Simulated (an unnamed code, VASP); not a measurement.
## Two plane-wave programs on WSe

INCAR

```
PREC = Accurate
ENCUT = 520
EDIFF = 1E-7
ISMEAR = 0
SIGMA = 0.1
LREAL = F
LASPH = T
NELM = 150
ALGO = Normal
ISIF = 2
LWAVE = F
LCHARG = T
ISPIN = 2
MAGMOM = 2.5 0
LORBIT = 11
LMAXMIX = 4
GGA = PS
LELF = T
LVHAR = T
NBANDS = 21
```

Contents of KPOINTS:

```
regular mesh
0
Gamma
  14 14 14
```

POSCAR

```
WSe
1.0
    0.0000000000      2.7923343796      2.7923343796
    2.7923343796      0.0000000000      2.7923343796
    2.7923343796      2.7923343796      0.0000000000
W Se
1 1
Direct
    0.0000000000      0.0000000000      0.0000000000
    0.2500000000      0.2500000000      0.2500000000
```

Input for the unnamed code:

```yaml
crystal:
  lattice:
    - [0.0, 2.7923343796, 2.7923343796]
    - [2.7923343796, 0.0, 2.7923343796]
    - [2.7923343796, 2.7923343796, 0.0]
  atoms:
    - { symbol: W, position: [0.0, 0.0, 0.0], spin: 2.5 }
    - { symbol: Se, position: [0.25, 0.25, 0.25] }
basis:
  ecutwfc: 420
kpoints:
  mp_grid: { grid: [14, 14, 14] }
hamiltonian:
  xc: pbesol
scf:
  occupations: { method: gaussian, width: 0.1 }
  lower_state_search: "off"
output:
  forces: true
  stress: true
  eigenvalues: true
  populations: true
magnetization:
  spin_polarized: true
```

Alike in both runs: task single point; functional PBEsol; k mesh 14 × 14 × 14; occupations gaussian, width 0.1 eV; collinear spin.

|  | VASP | unnamed code |
| --- | --- | --- |
| version | VASP 6.6.1 | unnamed code |
| potentials or method | VASP PAW PBE potentials, release 64 (W_sv, Se) | scalar-relativistic, plane waves, PAW |
| plane-wave cutoff (eV) | 520 | 420 |
| valence electrons in the cell | 20 | 30 |

|  | VASP | unnamed code | unnamed code less VASP |
| --- | --- | --- | --- |
| gap on the k mesh at the Fermi level (eV) | none | none | - |
| pressure (GPa) | 0.4 | 0.0 | -0.40 |
| net moment per atom (μB) | 0.00 | 0.00 | 0.000 |

VASP's potentials were made for PBE, not for PBEsol. A gap of «none» marks a metal or a gap that the smearing closes. VASP's potentials hold 20 valence electrons a cell and the unnamed code's 30, so a difference there can come from the potentials and not from the codes. The unnamed code's warnings: seeded moment not kept.

Neither program's run includes spin-orbit coupling.

How long it took:

|  | unnamed code | VASP |
| --- | --- | --- |
| wall time | 60 s | not given |
| run on | 1 thread | 1 core |
| processor | Arm Neoverse V1 | AMD EPYC 9R45 (Zen 5) |
| launch command | `dft run input.yaml --threads 1 --pin off --max-ram 2560MiB --backend cpu --events-out ev --progress --plain --runs-dir out` | `mpirun -np 1 vasp_std > vasp.out` |

Each time is that of a single run on a shared host, so it is rough. A run may also have computed things that aren't shown. The unnamed code was a development build. These times show the scale of the cost.
